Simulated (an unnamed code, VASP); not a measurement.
**EuYS3: VASP beside the unnamed code**

```xyz
5
Lattice="5.1782 0.0000 0.0000 0.0000 5.1782 0.0000 0.0000 0.0000 5.1782" Properties=species:S:1:pos:R:3 pbc="T T T"
Y     0.0000    0.0000    0.0000
Eu    2.5891    2.5891    2.5891
S     2.5891    0.0000    0.0000
S     0.0000    2.5891    0.0000
S     0.0000    0.0000    2.5891
```

Alike in both runs: functional PBE; k mesh 4 × 4 × 4; occupations gaussian, width 0.1 eV; collinear spin.

The unnamed code relaxed the structure, and its values are those at the end. VASP's run is a single point on that final structure, the one shown.

```csv
,VASP,unnamed code
version,VASP 6.6.1,unnamed code
potentials or method,"VASP PAW PBE potentials, release 64 (Y_sv, Eu, S)","scalar-relativistic, plane waves, PAW"
plane-wave cutoff (eV),520,420
valence electrons in the cell,46,46
```

```csv
,VASP,unnamed code,unnamed code less VASP
gap on the k mesh at the Fermi level (eV),none,none,-
pressure (GPa),-0.1,0.1,+0.17
net moment per atom (μB),1.30,1.30,0.000
size of the moment on the site where the two differ most (μB),6.55,6.81,+0.260
```

Site moments also hang on the region over which each program counts them. A gap of «none» marks a metal or a gap that the smearing closes. With one functional, cell and mesh, what is left measures potentials, basis and numerics.

Spin-orbit coupling is off throughout.

Time and hardware:

|  | VASP | unnamed code |
| --- | --- | --- |
| wall time | not given | 64 s |
| run on | 1 core | 1 thread |
| processor | Intel Xeon 8259CL | Arm Neoverse V1 |
| launch command | `mpirun -np 1 vasp_std > vasp.out` | `dft run input.yaml --threads 1 --pin off --max-ram 2048MiB --backend cpu --events-out ev --progress --plain --runs-dir out` |

Each time is that of a single run on a host shared with other jobs, which can slow it. The unnamed code's time covers its whole relaxation, of 8 steps. The unnamed code was a development build.
